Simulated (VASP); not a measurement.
The system is Zr2N.

```xyz
6
Lattice="5.4130 0.0000 0.0000 0.0000 5.4130 0.0000 0.0000 0.0000 3.3078" Properties=species:S:1:pos:R:3 pbc="T T T"
Zr    1.6029    1.6029    0.0000
Zr    3.8101    3.8101    0.0000
Zr    4.3094    1.1036    1.6539
Zr    1.1036    4.3094    1.6539
N     0.0000    0.0000    0.0000
N     2.7065    2.7065    1.6539
```

- Program: VASP 6.6.1
- Task: relaxation of cell and atoms
- Functional: PBEsol
- Potentials or basis: VASP PAW PBE potentials, release 64 (Zr_sv, N)
- Cutoff: 600 eV
- k mesh: 1 × 1 × 1
- Occupations: gaussian, width 0.1 eV
- Spin: no spin polarisation

At the start: pressure 5.5 GPa; volume 16.15 Å³/atom.

Question: Where does the relaxation end?

Answer: Over 16 steps the energy falls by 520.2 meV/atom and the volume is 14.82 Å³/atom (-8.2 %); space group P4_2/mnm (No. 136, to 0.1 Å) before and after.

The path:
| step | energy change (eV) | largest force (eV/Å) | pressure (GPa) | volume (Å³) |
| --- | --- | --- | --- | --- |
| 1 | 0.0000 | 0.1132 | 5.46 | 96.92 |
| 2 | -1.1448 | 0.5936 | -12.22 | 104.35 |
| 3 | -0.1231 | 1.9974 | -24.77 | 116.37 |
| 4 | -1.3533 | 0.2920 | -18.70 | 108.23 |
| 5 | -1.6493 | 0.8981 | -19.45 | 107.27 |
| 6 | -1.7423 | 1.2348 | -19.71 | 106.59 |
| 7 | -2.2560 | 1.0497 | -16.76 | 102.36 |
| 8 | -3.0831 | 0.0045 | -4.18 | 91.51 |
| 9 | -3.1004 | 0.4825 | 0.95 | 88.94 |
| 10 | -3.1053 | 0.3193 | -0.80 | 89.78 |
| 11 | -3.1147 | 0.2066 | -0.80 | 89.63 |
| 12 | -3.1196 | 0.0488 | -0.75 | 89.41 |
| 13 | -3.1208 | 0.0359 | -0.33 | 89.16 |
| 14 | -3.1211 | 0.0227 | 0.10 | 88.91 |
| 15 | -3.1211 | 0.0233 | 0.09 | 88.92 |
| 16 | -3.1212 | 0.0053 | 0.04 | 88.95 |

Final structure:
```xyz
6
Lattice="4.8094 0.0000 0.0000 0.0000 4.8094 0.0000 0.0000 0.0000 3.8455" Properties=species:S:1:pos:R:3 pbc="T T T"
Zr    1.4008    1.4008    0.0000
Zr    3.4086    3.4086    0.0000
Zr    3.8055    1.0039    1.9227
Zr    1.0039    3.8055    1.9227
N     0.0000    0.0000    0.0000
N     2.4047    2.4047    1.9227
```

Caveat: the k points lie up to 1.63 Å⁻¹ apart in the final cell, too coarse for converged energies, forces and pressures; a cell axis changed by over 15 % at a fixed basis, so the end point is rough; the PAW data sets were made with another functional, which shifts forces and pressure a little.

Timing: the PBEsol cell relaxation behind this (6 atoms in its input) took 91 s (wall time) on one MPI rank of AMD EPYC 9R45 (Zen 5). The command was `mpirun -np 1 vasp_gam > vasp.out`. The host was shared, so the time is rough.
